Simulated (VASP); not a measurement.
Wanted: the native input for a VASP 6.6.1 run.

```yaml
Task: single point
Functional: PBE
Dispersion: D4
Potentials_or_basis: VASP PAW PBE potentials, release 64 (Li_sv)
Cutoff: 750 eV
k_mesh: 16 × 16 × 16
Occupations: gaussian, width 0.1 eV
Spin: no spin polarisation
Dipole_correction: no
Further_INCAR_settings: ALGO = Normal; EDIFF = 1e-06; NBANDS = 8
```

The structure of Li lies in POSCAR:

```
Li
1.0
   -1.6627443021      1.6627443021      1.6627443021
    1.6627443021     -1.6627443021      1.6627443021
    1.6627443021      1.6627443021     -1.6627443021
Li
1
Direct
    0.0000000000      0.0000000000      0.0000000000
```

The input as run:

INCAR

```
SYSTEM = Li
PREC = Accurate
ENCUT = 750
EDIFF = 1E-6
ISMEAR = 0
SIGMA = 0.1
LREAL = .False.
LASPH = .True.
NELM = 120
ALGO = Normal
ISIF = 2
LWAVE = .False.
LCHARG = .False.
GGA = PE
IVDW = 13
NBANDS = 8
GGA_COMPAT = .False.
```

KPOINTS

```
regular mesh
0
Gamma
  16 16 16
  0 0 0
```

Potentials or basis: VASP PAW PBE potentials, release 64 (Li_sv).

Run with:

```bash
$ cat potpaw_PBE.64/Li_sv/POTCAR > POTCAR
$ mpirun -np 1 vasp_std > vasp.out
```

Results of the run:

```yaml
Pressure: 1.3 GPa
Band_gap_on_the_k_mesh: zero (an odd number of electrons rules out a gap without spin polarisation)
Dispersion_energy_per_atom: -0.021 eV
```

It took 22 s on 1 thread of Intel Xeon 8481C, on a shared host, peak memory 0.16 GiB.
